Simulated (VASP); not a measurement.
# PbS (Cmcm) in VASP: notebook, part 2 of 2

VASP 6.6.1.

### Step 3. Single point, r2SCAN

This run uses another cell than the first one, of 28.09 Å³/atom.

File POSCAR:

```
PbS
1.0
    2.1162913854     -6.0959695861      0.0000000000
    2.1162913854      6.0959695861      0.0000000000
    0.0000000000      0.0000000000      4.3540840431
Pb S
2 2
Direct
    0.8694370000      0.1305630000      0.7500000000
    0.1305630000      0.8694370000      0.2500000000
    0.6452030000      0.3547970000      0.7500000000
    0.3547970000      0.6452030000      0.2500000000
```

File INCAR.step1:

```
SYSTEM = PbS
ALGO = Normal
EDIFF = 1E-4
ENCUT = 520
GGA = PE
ISMEAR = 0
LASPH = .TRUE.
LCHARG = .FALSE.
LREAL = .FALSE.
LWAVE = .TRUE.
NBANDS = 28
NELM = 60
PREC = Accurate
SIGMA = 0.01
```

File INCAR.step2:

```
SYSTEM = PbS
ALGO = Normal
EDIFF = 1E-6
ENCUT = 520
ISIF = 2
ISMEAR = 0
ISTART = 1
LASPH = .TRUE.
LCHARG = .FALSE.
LMIXTAU = .TRUE.
LREAL = .FALSE.
LWAVE = .FALSE.
METAGGA = R2SCAN
NBANDS = 28
NELM = 60
PREC = Accurate
SIGMA = 0.01
```

File KPOINTS:

```
k-points
0
G
  6 6 6
  0 0 0
```

Potentials or basis: VASP PAW PBE potentials, release 64 (Pb_d, S).

The run is started by

```console
cat potpaw_PBE.64/Pb_d/POTCAR potpaw_PBE.64/S/POTCAR > POTCAR
cp INCAR.step1 INCAR
mpirun -np 1 vasp_std > vasp.out
cp INCAR.step2 INCAR
mpirun -np 1 vasp_std > vasp.out
```

OUTCAR:

```text
SYSTEM = PbS
   EDIFF = 1E-6
   ENCUT = 520
   ISIF = 2
   ISMEAR = 0
   ISTART = 1
   LASPH = .TRUE.
   LREAL = .FALSE.
   METAGGA = R2SCAN
   NELM = 60
   PREC = Accurate

 ion  position               nearest neighbor table
   1  0.869  0.131  0.750-   3 2.73   4 3.04   4 3.04   4 3.04   4 3.04   2 3.86   2 3.86
   2  0.131  0.869  0.250-   4 2.73   3 3.04   3 3.04   3 3.04   3 3.04   1 3.86   1 3.86
   3  0.645  0.355  0.750-   1 2.73   2 3.04   2 3.04   2 3.04   2 3.04
   4  0.355  0.645  0.250-   2 2.73   1 3.04   1 3.04   1 3.04   1 3.04

  LATTYP: Found a base centered orthorhombic cell.
 ALAT       =     4.2325827708
[... 946 lines left out ...]
  --------------------------------------------------------------------------------------
  -------------------------------------------------------------------------------------
  Total       -1.8596802     -1.8708694     -1.8751055      0.0000000      0.0000000      0.0000000
  in kB      -26.5218491    -26.6814235    -26.7418363      0.0000000      0.0000000      0.0000000
  external PRESSURE =     -26.6483696 kB  Pullay stress =       0.0000000 kB

 VOLUME and BASIS-vectors are now :
 -----------------------------------------------------------------------------
  energy-cutoff  :      520.00
  volume of cell :      112.34
      direct lattice vectors                 reciprocal lattice vectors
     2.116291385 -6.095969586  0.000000000     0.236262361 -0.082021407  0.000000000
     2.116291385  6.095969586  0.000000000     0.236262361  0.082021407  0.000000000
     0.000000000  0.000000000  4.354084043     0.000000000  0.000000000  0.229669430

 POSITION                                       TOTAL-FORCE (eV/Angst)
 -----------------------------------------------------------------------------------
      2.11629     -4.50415      3.26556         0.000000      0.312302      0.000000
      2.11629      4.50415      1.08852         0.000000     -0.312302      0.000000
      2.11629     -1.77031      3.26556         0.000000     -0.207076      0.000000
      2.11629      1.77031      1.08852         0.000000      0.207076     -0.000000
 -----------------------------------------------------------------------------------
    total drift:                               -0.000000     -0.000000      0.000000

  FREE ENERGIE OF THE ION-ELECTRON SYSTEM (eV)
  ---------------------------------------------------
  free  energy   TOTEN  =      -131.0866230739 eV

  energy  without entropy=     -131.0866230739  energy(sigma->0) =     -131.08662307
```

OUTCAR.step1:

```text
SYSTEM = PbS
   EDIFF = 1E-4
   ENCUT = 520
   GGA = PE
   ISMEAR = 0
   LASPH = .TRUE.
   LREAL = .FALSE.
   NELM = 60
[... 974 lines left out ...]
      2.11629      4.50415      1.08852         0.000000     -0.233543      0.000000
      2.11629     -1.77031      3.26556         0.000000     -0.079452      0.000000
      2.11629      1.77031      1.08852         0.000000      0.079452      0.000000
 -----------------------------------------------------------------------------------
    total drift:                               -0.000000     -0.000000      0.000000

  FREE ENERGIE OF THE ION-ELECTRON SYSTEM (eV)
  ---------------------------------------------------
  free  energy   TOTEN  =       -17.3674712674 eV

  energy  without entropy=      -17.3674712674  energy(sigma->0) =      -17.36747127
```

OSZICAR.step1:

```text
N       E                     dE             d eps       ncg     rms          rms(c)
DAV:   1     0.420813449381E+03    0.42081E+03   -0.18818E+04  2912   0.151E+03
DAV:   2     0.307306234545E+02   -0.39008E+03   -0.37797E+03  2968   0.402E+02
DAV:   3    -0.161844369133E+02   -0.46915E+02   -0.45898E+02  3780   0.155E+02
DAV:   4    -0.183992849115E+02   -0.22148E+01   -0.22047E+01  3400   0.354E+01
DAV:   5    -0.184921364935E+02   -0.92852E-01   -0.92828E-01  3948   0.761E+00    0.609E+00
DAV:   6    -0.173505264704E+02    0.11416E+01   -0.29156E+00  4044   0.106E+01    0.392E+00
DAV:   7    -0.173645561324E+02   -0.14030E-01   -0.46379E-01  3248   0.281E+00    0.271E+00
DAV:   8    -0.173752773602E+02   -0.10721E-01   -0.88479E-02  4120   0.232E+00    0.127E+00
DAV:   9    -0.173670007598E+02    0.82766E-02   -0.26027E-02  4084   0.122E+00    0.222E-01
DAV:  10    -0.173674078131E+02   -0.40705E-03   -0.20422E-03  3220   0.200E-01    0.550E-02
DAV:  11    -0.173674712674E+02   -0.63454E-04   -0.10284E-04  2360   0.737E-02
   1 F= -.17367471E+02 E0= -.17367471E+02  d E =-.132561E-12
```

Run time: 4.7 min. Hardware: 1 thread of Intel Xeon 6975P-C (Granite Rapids), shared host; peak memory 0.37 GiB.

Results:

| Item | Value |
| --- | --- |
| Free energy | -131.0866 eV |
| Pressure | -2.7 GPa |
| Largest force | 0.312 eV/Å |
| Band gap on the k mesh | 1.58 eV (least direct gap 1.83 eV) |

Forces in eV/Å, atoms in the order of the input:
```
Pb   0.000  0.312  0.000
Pb   0.000 -0.312  0.000
S    0.000 -0.207  0.000
S    0.000  0.207  0.000
```

Caveat: the PAW data sets were made with another functional, which shifts forces and pressure a little; spin-orbit coupling is left out, which moves the levels of the heavy elements. A k mesh can miss the band edges.

### Step 4. Single point, r2SCAN

This run uses another cell than the first one, of 28.80 Å³/atom.

File POSCAR:

```
PbS
1.0
    2.1340017601     -6.1469842556      0.0000000000
    2.1340017601      6.1469842556      0.0000000000
    0.0000000000      0.0000000000      4.3905215869
Pb S
2 2
Direct
    0.8694370000      0.1305630000      0.7500000000
    0.1305630000      0.8694370000      0.2500000000
    0.6452030000      0.3547970000      0.7500000000
    0.3547970000      0.6452030000      0.2500000000
```

File INCAR.step1:

```
SYSTEM = PbS
ALGO = Normal
EDIFF = 1E-4
ENCUT = 520
GGA = PE
ISMEAR = 0
LASPH = .True.
LCHARG = .False.
LREAL = .False.
LWAVE = .True.
NBANDS = 28
NELM = 80
PREC = Accurate
SIGMA = 0.01
```

File INCAR.step2:

```
SYSTEM = PbS
ALGO = Normal
EDIFF = 1E-6
ENCUT = 520
ISIF = 2
ISMEAR = 0
ISTART = 1
LASPH = .True.
LCHARG = .True.
LELF = .True.
LMIXTAU = .True.
LREAL = .False.
LVHAR = .True.
LWAVE = .False.
METAGGA = R2SCAN
NBANDS = 28
NELM = 80
PREC = Accurate
SIGMA = 0.01
```

File KPOINTS:

```
k-points
0
Gamma
  6 6 6
  0 0 0
```

The run is started by

```console
cat potpaw_PBE.64/Pb_d/POTCAR potpaw_PBE.64/S/POTCAR > POTCAR
cp INCAR.step1 INCAR
mpirun -np 1 vasp_std > vasp.out
cp INCAR.step2 INCAR
mpirun -np 1 vasp_std > vasp.out
```

Wall time 5.7 min (1 thread of Intel Xeon 6975P-C (Granite Rapids), shared host); peak memory 0.39 GiB.

The run converged. Its results:

```yaml
Free_energy: -131.0308 eV
Pressure: -3.7 GPa
Largest_force: 0.446 eV/Å
Band_gap_on_the_k_mesh: 1.61 eV (least direct gap 1.84 eV)
```

Forces on the atoms (eV/Å):
```
Pb   0.000  0.446  0.000
Pb   0.000 -0.446  0.000
S    0.000 -0.285  0.000
S    0.000  0.285  0.000
```

Levels at points of the mesh, in eV from the valence-band top:
| k point | band 16 | band 17 | band 18 | band 19 | band 20 | band 21 | band 22 | band 23 | band 24 | band 25 |
| --- | --- | --- | --- | --- | --- | --- | --- | --- | --- | --- |
| (0.00, 0.00, 0.00) | -2.53 | -2.02 | -1.34 | -1.18 | -0.32 | 4.93 | 5.16 | 5.33 | 5.78 | 5.99 |
| (0.50, 0.00, 0.00) | -1.68 | -1.08 | -0.91 | -0.29 | -0.19 | 2.19 | 2.31 | 2.66 | 3.25 | 3.57 |
| (0.50, 0.50, 0.00) | -2.24 | -1.73 | -1.53 | -1.03 | -0.30 | 1.61 | 4.76 | 5.29 | 5.54 | 5.73 |
| (0.00, 0.00, 0.50) | -2.33 | -0.87 | -0.87 | -0.03 | -0.03 | 2.28 | 2.28 | 3.22 | 3.22 | 5.24 |
| (0.50, 0.00, 0.50) | -3.78 | -2.66 | -2.66 | -1.21 | -1.21 | 3.81 | 3.81 | 5.53 | 5.53 | 6.67 |
| (0.50, 0.50, 0.50) | -1.00 | -0.95 | -0.95 | -0.27 | -0.27 | 1.99 | 1.99 | 3.58 | 3.58 | 3.90 |

Caveat: the cell stands under tension; the PAW data sets were made with another functional, which shifts forces and pressure a little; spin-orbit coupling is left out, which moves the levels of the heavy elements. A k mesh can miss the band edges.

### Step 5. Summary

| cell | gap on the mesh (eV) | pressure (GPa) | largest force (eV/Å) |
| --- | --- | --- | --- |
| a = 6.398, b = 6.398, c = 4.317 Å, angles 90.0, 90.0, 141.7°, 4 atoms | 1.53 | -1.5 | 0.17 |
| a = 6.453, b = 6.453, c = 4.354 Å, angles 90.0, 90.0, 141.7°, 4 atoms | 1.58 | -2.7 | 0.31 |
| a = 6.507, b = 6.507, c = 4.391 Å, angles 90.0, 90.0, 141.7°, 4 atoms | 1.61 | -3.7 | 0.45 |

Alike in all rows: task single point; level r2SCAN; potentials or basis VASP PAW PBE potentials, release 64 (Pb_d, S); no spin polarisation; k mesh 6 × 6 × 6; cutoff (eV) 520; smearing gaussian 0.01 eV.

Caveats: the PAW data sets were made with another functional, which shifts forces and pressure a little; spin-orbit coupling is left out, which moves the levels of the heavy elements; the cell stands under tension (at least some runs).

Total energies depend on the potentials used, so only differences within one code and one set of settings carry meaning.
